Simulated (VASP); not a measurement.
Crystal: B.

```
CELL_PARAMETERS angstrom
0.00000 1.43242 1.43242
1.43242 0.00000 1.43242
1.43242 1.43242 0.00000
ATOMIC_POSITIONS crystal
B 0.00000 0.00000 0.00000
```

Base run:

* Program: VASP 6.6.1
* Functional: PBEsol
* Potentials or basis: VASP PAW PBE potentials, release 64 (B)
* Cutoff: 500 eV
* k mesh: 16 × 16 × 16
* Occupations: fermi-dirac, width 0.08 eV
* Spin: no spin polarisation

Its results: pressure -2.5 GPa.

**Question.** The run is repeated on the same cell with these changes: functional from PBEsol to PBE; cutoff from 500 eV to 520 eV; further incar settings from ALGO = Normal; EDIFF = 1e-06; NBANDS = 8 to ALGO = Normal; EDIFF = 1e-07; NBANDS = 8. What comes out?

**Answer.** Pressure 0.0 GPa.

Caveats: the PAW data sets were made with another functional, which shifts forces and pressure a little (some runs).

Wall-clock times: PBEsol single point, 5.8 s on one MPI rank of Intel Xeon 8259CL; PBE single point, 13 s on one MPI rank of AMD EPYC 7R13. Launch command: `mpirun -np 1 vasp_std > vasp.out`. This isn't a like-for-like benchmark. The hosts were shared with other jobs.
